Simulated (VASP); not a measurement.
**PtSe2: single point with PBE+D3(BJ)**

System: PtSe2, a slab with vacuum.

```xyz
3
Lattice="3.6777 0.0000 0.0000 -1.8388 3.1850 0.0000 0.0000 0.0000 23.7200" Properties=species:S:1:pos:R:3 pbc="T T T"
Se    0.0000    0.0000   13.4338
Se    1.8388    1.0617   16.1082
Pt    0.0000    2.1233   14.7642
```

* Program: VASP 6.6.1
* Task: single point
* Functional: PBE
* Dispersion: D3(BJ)
* Potentials or basis: VASP PAW PBE potentials, release 64 (Se, Pt)
* Cutoff: 400 eV
* k mesh: 12 × 12 × 1
* Occupations: gaussian, width 0.04 eV
* Spin: no spin polarisation
* Dipole correction: yes
* Further INCAR settings: ALGO = Normal; EDIFF = 1e-06; NBANDS = 18; NELMDL = -8

```
Largest force              : 0.114 eV/Å
Band gap on the k mesh     : 1.34 eV (least direct gap 1.66 eV)
Dispersion energy per atom : -0.303 eV
```

Forces in eV/Å, atoms in the order of the input:
```
Se   0.000  0.000 -0.105
Se   0.000  0.000 -0.009
Pt   0.000  0.000  0.114
```

Levels at points of the mesh, in eV from the valence-band top:
| k point | band 8 | band 9 | band 10 | band 11 | band 12 | band 13 | band 14 | band 15 |
| --- | --- | --- | --- | --- | --- | --- | --- | --- |
| (0.00, 0.00, 0.00) | -1.41 | -0.78 | 0.00 | 0.00 | 2.95 | 2.95 | 4.48 | 5.15 |
| (0.50, 0.00, 0.00) | -2.36 | -2.00 | -1.80 | -1.58 | 2.40 | 2.67 | 4.61 | 6.09 |

Wall time 2.6 min on 1 thread of AMD EPYC 7R13, on a shared host, peak memory 0.3 GiB.

Caveat: spin-orbit coupling is left out, which moves the levels of the heavy elements.
